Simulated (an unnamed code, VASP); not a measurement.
## SbH in VASP and in the unnamed code

```xyz
2
Lattice="0.0000 2.6265 2.6265 2.6265 0.0000 2.6265 2.6265 2.6265 0.0000" Properties=species:S:1:pos:R:3 pbc="T T T"
H     2.6265    2.6265    2.6265
Sb    0.0000    0.0000    0.0000
```

Alike in both runs: task single point; functional PBEsol; k mesh 6 × 6 × 6; occupations gaussian, width 0.06 eV; no spin polarisation.

|  | VASP | unnamed code |
| --- | --- | --- |
| version | VASP 6.6.1 | unnamed code |
| potentials or method | VASP PAW PBE potentials, release 64 (H, Sb), cutoff 500 eV | PAW plane waves |
| valence electrons in the cell | 6 | 16 |

```tsv
	VASP	unnamed code	unnamed code less VASP
gap on the k mesh at the Fermi level (eV)	none	none	-
pressure (GPa)	-10.8	-10.7	+0.12
```

VASP's potentials were made for PBE, not for PBEsol. A gap of «none» marks a metal or a gap that the smearing closes. VASP's potentials hold 6 valence electrons a cell and the unnamed code's 16, so a difference there can come from the potentials and not from the codes.

Spin-orbit coupling is off throughout.

Time and hardware:

|  | VASP | unnamed code |
| --- | --- | --- |
| wall time | not given | 1.5 s |
| run on | 1 core | 1 thread |
| processor | Intel Xeon 6975P-C (Granite Rapids) | AMD EPYC 7R43 (Zen 3) |
| launch command | `mpirun -np 1 vasp_std > vasp.out` | `dft run input.yaml --threads 1 --pin off --max-ram 2560MiB --backend cpu --events-out ev --progress --plain --runs-dir out` |

Each run was timed once on a host shared with other jobs, which can slow it. A time includes anything else that the run computed. The unnamed code was a development build.
